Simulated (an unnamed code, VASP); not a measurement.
# One calculation of BaIrO3, two programs

File INCAR:

```
SYSTEM = BaIrO3
PREC     = Accurate       ! precision mode
ENCUT    = 800            ! plane-wave cutoff, eV
EDIFF    = 1E-6           ! SCF threshold, eV
ISMEAR   = 0              ! smearing method
SIGMA    = 0.05           ! smearing width, eV
LREAL    = .False.        ! projectors in reciprocal space
LASPH    = .True.         ! aspherical terms in the spheres
NELM     = 300            ! most SCF steps
ALGO     = All            ! electronic algorithm
ISIF     = 2              ! what is computed and relaxed
LWAVE    = .False.        ! write WAVECAR
LCHARG   = .False.        ! write CHGCAR
ISPIN    = 2              ! spin polarisation
MAGMOM   = 0 5 0 0 0      ! initial moments
LORBIT   = 11             ! projections on sites
LMAXMIX  = 4              ! l up to which the mixer works
LDAU     = .True.         ! DFT+U
LDAUTYPE = 2            
LDAUL    = -1 2 -1        ! shell
LDAUU    = 0 3 0          ! U, eV
LDAUJ    = 0 0 0        
LDAUPRINT= 1            
GGA      = CA             ! functional
NBANDS   = 30             ! bands
GGA_COMPAT= .False.      
ISEARCH  = 1            
KPAR     = 4
```

Contents of KPOINTS:

```
Automatic mesh
0
Gamma
  5 5 5
  0 0 0
```

Contents of POSCAR:

```
BaIrO3
1.0
    4.1009020400      0.0000000000      0.0000000000
    0.0000000000      4.1009020400      0.0000000000
    0.0000000000      0.0000000000      4.1009020400
Ba Ir O
1 1 3
Direct
    0.0000000000      0.0000000000      0.0000000000
    0.5000000000      0.5000000000      0.5000000000
    0.0000000000      0.5000000000      0.5000000000
    0.5000000000      0.5000000000      0.0000000000
    0.5000000000      0.0000000000      0.5000000000
```

Input for the unnamed code:

```yaml
crystal:
  lattice:
    - [4.10090204, 0.0, 0.0]
    - [0.0, 4.10090204, 0.0]
    - [0.0, 0.0, 4.10090204]
  atoms:
    - { symbol: Ba, position: [0.0, 0.0, 0.0] }
    - { symbol: Ir, position: [0.5, 0.5, 0.5], spin: 5.0 }
    - { symbol: O, position: [0.0, 0.5, 0.5] }
    - { symbol: O, position: [0.5, 0.5, 0.0] }
    - { symbol: O, position: [0.5, 0.0, 0.5] }
basis:
  ecutwfc: 420
  ecutrho_ratio: 4
kpoints:
  mp_grid: { grid: [5, 5, 5] }
hamiltonian:
  xc: lda
  hubbard: { sites: [{ site: 1, l: d, u_eff: 3.0 }] }
scf:
  occupations: { method: gaussian, width: 0.05 }
  lower_state_search: "off"
  max_iter: 150
output:
  forces: true
  stress: true
  eigenvalues: true
  populations: true
  hubbard: { sites: [{ site: 1, l: d }] }
magnetization:
  spin_polarized: true
```

Alike in both runs: task single point; functional LDA; k mesh 5 × 5 × 5; occupations gaussian, width 0.05 eV; collinear spin; Hubbard terms Ir d U = 3.0 eV.

|  | VASP | unnamed code |
| --- | --- | --- |
| version | VASP 6.6.1 | unnamed code |
| potentials or method | VASP PAW LDA potentials, release 64 (Ba_sv, Ir, O) | scalar-relativistic, plane waves, PAW |
| plane-wave cutoff (eV) | 800 | 420 |
| valence electrons in the cell | 37 | 45 |

```csv
,VASP,unnamed code,unnamed code less VASP
gap on the k mesh at the Fermi level (eV),none,none,-
pressure (GPa),-14.2,-16.0,-1.79
net moment per atom (μB),0.24,0.17,-0.076
size of the moment on the site where the two differ most (μB),0.76,0.38,-0.377
```

LDA's correlation is that of Perdew and Zunger in VASP and of Perdew and Wang (1992) in the unnamed code. Site moments also hang on the region over which each program counts them. The programs project onto different local orbitals, so the same U acts differently, and such runs can settle in different states. A gap of «none» marks a metal or a gap that the smearing closes. VASP's potentials hold 37 valence electrons a cell and the unnamed code's 45, so a difference there can come from the potentials and not from the codes. The unnamed code's warnings: filled band counts differ across k points.

Neither program's run includes spin-orbit coupling.

Cost of the runs:

|  | unnamed code | VASP |
| --- | --- | --- |
| wall time | 6.8 s | not given |
| run on | 4 threads | 4 cores (one MPI rank each) |
| processor | AMD EPYC 7B13 (Zen 3) | Intel Xeon Platinum 8259CL (Skylake/Cascade Lake) |
| launch command | `dft run input.yaml --threads 4 --pin off --max-ram 6144MiB --backend cpu --events-out ev --progress --plain --runs-dir out` | `mpirun -np 4 vasp_std > vasp.out` |

Each run was timed once on a shared host, so it is rough. A time includes anything else that the run computed. The unnamed code was a development build. These times show the scale of the cost.
